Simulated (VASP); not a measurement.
# Ag (P6_3/mmc) in VASP: elastic constants with PBE

Aim: the elastic constants of Ag with PBE.

Program: VASP 6.6.1. These are calculated values, not measurements. Logs are shortened: lines on timing, memory, paths and dates and some standing lists are left out, and cuts for length are marked.

### Step 1. The cell of the first run

The structure is hexagonal, space group P6_3/mmc (No. 194). Conventional cell: a = 2.803 Å, b = 2.803 Å, c = 4.595 Å, α = 90.00°, β = 90.00°, γ = 120.00°. Ag (site symmetry -6m2) has 12 Ag at 2.80 to 2.81 Å within 3.7 Å.

This isn't the form of Ag at room conditions, which is fcc.

### Step 2. Elastic constants, PBE

The input, INCAR:

```
SYSTEM = Ag
  PREC = Accurate
  ENCUT = 600
  EDIFF = 1E-8
  ISMEAR = -1
  SIGMA = 0.15
  LREAL = .FALSE.
  LASPH = .TRUE.
  NELM = 80
  ALGO = Normal
  ISIF = 3
  LWAVE = .FALSE.
  LCHARG = .FALSE.
  GGA = PE
  IBRION = 6
  NFREE = 2
  POTIM = 0.015
  NSW = 1
```

The input, KPOINTS:

```
regular mesh
0
G
  18 18 10
  0 0 0
```

The input, POSCAR:

```
Ag
1.0
    2.8025743057      0.0000000000      0.0000000000
   -1.4012871529      2.4271005448      0.0000000000
    0.0000000000      0.0000000000      4.5947465447
Ag
2
Direct
    0.3333333333      0.6666666667      0.2500000000
    0.6666666667      0.3333333333      0.7500000000
```

Potentials or basis: VASP PAW PBE potentials, release 64 (Ag).

On the command line:

```bash
$ cat potpaw_PBE.64/Ag/POTCAR > POTCAR
$ mpirun -np 1 vasp_std > vasp.out
```

OUTCAR:

```text
SYSTEM = Ag
   PREC = Accurate
   ENCUT = 600
   EDIFF = 1E-8
   ISMEAR = -1
   LREAL = .FALSE.
   LASPH = .TRUE.
   NELM = 80
   ISIF = 3
   GGA = PE
   IBRION = 6
   NFREE = 2
   POTIM = 0.015
   NSW = 1

 ion  position               nearest neighbor table
   1  0.333  0.667  0.250-   2 2.81   2 2.81   2 2.81   2 2.81   2 2.81   2 2.81
   2  0.667  0.333  0.750-   1 2.81   1 2.81   1 2.81   1 2.81   1 2.81   1 2.81

  LATTYP: Found a hexagonal cell.
 ALAT       =     2.8025743057
 C/A-ratio  =     1.6394735852

  Lattice vectors:

 A1 = (   2.8025743057,   0.0000000000,   0.0000000000)
 A2 = (  -1.4012871529,   2.4271005448,   0.0000000000)
 A3 = (   0.0000000000,   0.0000000000,   4.5947465447)

Analysis of symmetry for initial positions (statically):
=====================================================================
 Subroutine PRICEL returns:
 Original cell was already a primitive cell.

 Routine SETGRP: Setting up the symmetry group for a
 hexagonal supercell.

 Subroutine GETGRP returns: Found 24 space group operations
 (whereof 12 operations were pure point group operations)
 out of a pool of 24 trial point group operations.

The static configuration has the point symmetry D_3d.
 The point group associated with its full space group is D_6h.

Analysis of symmetry for dynamics (positions and initial velocities):
=====================================================================
 Subroutine PRICEL returns:
 Original cell was already a primitive cell.

 Routine SETGRP: Setting up the symmetry group for a
 hexagonal supercell.

 Subroutine GETGRP returns: Found 24 space group operations
 (whereof 12 operations were pure point group operations)
 out of a pool of 24 trial point group operations.

The dynamic configuration has the point symmetry D_3d.
 The point group associated with its full space group is D_6h.

 Subroutine INISYM returns: Found 24 space group operations
 (whereof 12 operations are pure point group operations),
 and found     1 'primitive' translations

----------------------------------------------------------------------------------------

                                     Primitive cell

  volume of cell :      31.2541

  direct lattice vectors                    reciprocal lattice vectors
     2.802574306  0.000000000  0.000000000     0.356814803  0.206007123  0.000000000
    -1.401287153  2.427100545  0.000000000     0.000000000  0.412014246  0.000000000
     0.000000000  0.000000000  4.594746545     0.000000000  0.000000000  0.217639861

  length of vectors
     2.802574306  2.802574306  4.594746545     0.412014246  0.412014246  0.217639861

  position of ions in fractional coordinates (direct lattice)
     0.333333333  0.666666667  0.250000000
     0.666666667  0.333333333  0.750000000

  ion indices of the primitive-cell ions
   primitive index   ion index
                 1           1
                 2           2

----------------------------------------------------------------------------------------

 KPOINTS: regular mesh

Automatic generation of k-mesh.
 Grid dimensions read from file:
 generate k-points for:   18   18   10

 Generating k-lattice:

  Cartesian coordinates                     Fractional coordinates (reciprocal lattice)
[... 119 lines left out ...]
  external PRESSURE =     176.6856379 kB  Pullay stress =       0.0000000 kB
[... 89 lines left out ...]
  FREE ENERGIE OF THE ION-ELECTRON SYSTEM (eV)
  ---------------------------------------------------
  free  energy   TOTEN  =        -5.1754571623 eV

  energy  without entropy=       -5.1338567282  energy(sigma->0) =       -5.15465695

[... ionic steps 4 to 14 ...]

--------------------------------------- Ionic step       15  -------------------------------------------

 number of electron      22.0000001 magnetization

------------------------ aborting loop because EDIFF is reached ----------------------------------------
[... 67 lines left out ...]
--------------------------------------- Ionic step       17  -------------------------------------------

 number of electron      22.0000004 magnetization

 Free energy of the ion-electron system (eV)
  ---------------------------------------------------
  ext. energy  EPLUGINS =         0.00000000
  ---------------------------------------------------
  free energy    TOTEN  =        -5.23223419 eV

  energy without entropy =       -5.19096163  energy(sigma->0) =       -5.21159791

 E-fermi :   9.7238     XC(G=0): -12.7381

 val. band max:        9.7207571590   @ k =   0.3333   0.0556   0.4000
 cond. band min:       9.7302523627   @ k =   0.5000   0.0000   0.2000
 fundamental gap:      0.0094952037
 Fermi energy:         9.7237749133

 k-point     1 :       0.0000    0.0000    0.0000
  band No.  band energies     occupation
      1       1.2702      2.00000
      2       2.7139      2.00000
      3       4.5298      2.00000
      4       4.6522      2.00000
      5       4.6522      2.00000
      6       4.9289      2.00000
      7       4.9289      2.00000
      8       5.3585      2.00000
      9       5.3585      2.00000
     10       6.5212      2.00000
     11       6.5212      2.00000
     12       9.0273      1.98093
     13      13.7540      0.00000
     14      25.5966      0.00000
[... 401 lines left out ...]
      2       3.2378      2.00000
      3       3.3697      2.00000
      4       4.5175      2.00000
      5       4.8993      2.00000
      6       5.1347      2.00000
      7       5.2024      2.00000
      8       6.5076      2.00000
      9       6.6622      2.00000
     10       6.6991      2.00000
     11       9.3873      1.80807
     12      12.8161      0.00000
     13      16.8391      0.00000
     14      17.1354      0.00000
     15      19.2535      0.00000

 [... further k-points ...]

------------------------ aborting loop because EDIFF is reached ----------------------------------------

  FORCE on cell =-STRESS in cart. coord.  units (eV):
  Direction    XX          YY          ZZ          XY          YZ          ZX
  --------------------------------------------------------------------------------------
  -------------------------------------------------------------------------------------
  Total        3.4502731      3.4502731      3.4518241     -0.0000000      0.0000000     -0.0000000
  in kB      176.8713892    176.8713892    176.9509023     -0.0000000      0.0000000     -0.0000000
  external PRESSURE =     176.8978936 kB  Pullay stress =       0.0000000 kB
[... 17 lines left out ...]
  FREE ENERGIE OF THE ION-ELECTRON SYSTEM (eV)
  ---------------------------------------------------
  free  energy   TOTEN  =        -5.2322341869 eV

  energy  without entropy=       -5.1909616264  energy(sigma->0) =       -5.21159791

 INTERNAL STRAIN TENSORS FROM STRAINED CELLS
 ============================================

 INTERNAL STRAIN TENSOR FOR ION    1 for displacements in x,y,z  (eV/Angst):
          X           Y           Z          XY          YZ          ZX
  --------------------------------------------------------------------------------
  x     0.00000    -0.00000     0.00000    -1.96454    -0.00000     0.00000
  y    -1.97437     1.98978    -0.00000     0.00004     0.00004    -0.00006
  z    -0.00000     0.00000    -0.00000    -0.00000     0.00799     0.00000

 INTERNAL STRAIN TENSORS FROM DISPLACED ATOMS
 ============================================

 INTERNAL STRAIN TENSOR FOR ION    1 for displacements in x,y,z  (eV/Angst):
          X           Y           Z          XY          YZ          ZX
  --------------------------------------------------------------------------------
  x     0.00000    -0.00000    -0.00000    -1.98344     0.00000     0.00000
  y    -1.98344     1.98344     0.00000    -0.00000     0.00000     0.00000
  z     0.00000    -0.00000     0.00000     0.00000     0.00000     0.00000

 INTERNAL STRAIN TENSOR FOR ION    2 for displacements in x,y,z  (eV/Angst):
          X           Y           Z          XY          YZ          ZX
  --------------------------------------------------------------------------------
  x    -0.00000     0.00000     0.00000     1.98344     0.00000     0.00000
  y     1.98344    -1.98344     0.00000     0.00000     0.00000     0.00000
  z     0.00000     0.00000     0.00000    -0.00000     0.00000     0.00000

 Eigenvectors and eigenvalues of the dynamical matrix
 ----------------------------------------------------

   1 f  =    6.547601 THz    41.139788 2PiTHz  218.404450 cm-1    27.078688 meV
             X         Y         Z           dx          dy          dz
     -0.000000  1.618067  1.148687     0.000000    0.000000   -0.707107
      1.401287  0.809034  3.446060    -0.000000    0.000000    0.707107
[... 11 lines left out ...]
   4 f  =    0.000000 THz     0.000000 2PiTHz    0.000000 cm-1     0.000000 meV
             X         Y         Z           dx          dy          dz
     -0.000000  1.618067  1.148687    -0.000000    0.000000    0.707107
      1.401287  0.809034  3.446060     0.000000    0.000000    0.707107

   5 f/i=    0.000000 THz     0.000000 2PiTHz    0.000001 cm-1     0.000000 meV
             X         Y         Z           dx          dy          dz
     -0.000000  1.618067  1.148687     0.706862    0.018600   -0.000000
      1.401287  0.809034  3.446060     0.706862    0.018600    0.000000

   6 f/i=    0.000000 THz     0.000000 2PiTHz    0.000001 cm-1     0.000000 meV
             X         Y         Z           dx          dy          dz
     -0.000000  1.618067  1.148687    -0.018600    0.706862    0.000000
      1.401287  0.809034  3.446060    -0.018600    0.706862    0.000000

--------------------------------------------------------------------------------------------------------

 ELASTIC MODULI CONTR FROM IONIC RELAXATION (kBar)
 Direction    XX          YY          ZZ          XY          YZ          ZX
 --------------------------------------------------------------------------------
 XX        -143.2424    143.2424      0.0000      0.0000      0.0000      0.0000
 YY         143.2424   -143.2424     -0.0000      0.0000      0.0000      0.0000
 ZZ           0.0000     -0.0000     -0.0000     -0.0000      0.0000      0.0000
 XY           0.0000      0.0000     -0.0000   -143.2424      0.0000      0.0000
 YZ           0.0000      0.0000      0.0000      0.0000      0.0000      0.0000
 ZX           0.0000      0.0000      0.0000      0.0000      0.0000      0.0000
 --------------------------------------------------------------------------------

 TOTAL ELASTIC MODULI (kBar)
 Direction    XX          YY          ZZ          XY          YZ          ZX
 --------------------------------------------------------------------------------
 XX        2377.4713   1505.8270   1098.7799     -0.0000      0.0000      0.0000
 YY        1505.8270   2377.4713   1098.7799     -0.0000     -0.0000     -0.0000
 ZZ        1098.7799   1098.7799   2754.2993     -0.0000      0.0000     -0.0000
 XY          -0.0000     -0.0000     -0.0000    435.8221     -0.0000     -0.0000
 YZ           0.0000     -0.0000      0.0000     -0.0000    397.7323     -0.0000
 ZX           0.0000     -0.0000     -0.0000     -0.0000     -0.0000    397.7322
 --------------------------------------------------------------------------------
```

It took 87 min on 1 thread of Oxide Virtual Turin-like, shared host; peak memory 0.87 GiB.

What came out:

```yaml
Voigt_bulk_modulus: 183 GPa
Highest_phonon_frequency_at_Γ: 218 cm⁻¹
```

Phonon frequencies in cm⁻¹ (negative: imaginary):
| q point | frequencies |
| --- | --- |
| (0.000, 0.000, 0.000) | 0 0 0 84 84 218 |

Elastic tensor in Voigt notation (GPa, in the Cartesian axes of the cell as first typed):
```
255 168 128   0   0   0
168 255 128   0   0   0
128 128 293   0   0   0
  0   0   0  40   0   0
  0   0   0   0  40   0
  0   0   0   0   0  44
```

Clamped-ion elastic tensor (GPa):
```
270 154 128   0   0   0
154 270 128   0   0   0
128 128 293   0   0   0
  0   0   0  40   0   0
  0   0   0   0  40   0
  0   0   0   0   0  58
```

Pressure term: the cell is under a pressure of 17.7 GPa, the mean of the first three numbers on OUTCAR's first "in kB" line. That line isn't among those quoted here. By convention, VASP's IBRION = 6 tables give the curvature of the energy in logarithmic strain, while the moduli and stability follow from the slopes of stress against strain. In a stressed cell the two differ by the pressure in the nine constants of the upper-left block (C11, C12, …, C33). So 17.7 GPa was added to those nine, and the others, such as C44, are unchanged. That makes C11 255 GPa in place of 238, and the Voigt bulk modulus 183 GPa in place of 166. The table in the OUTCAR excerpt is as VASP printed it.

Caveat: the cell is under stress, which shifts elastic constants.
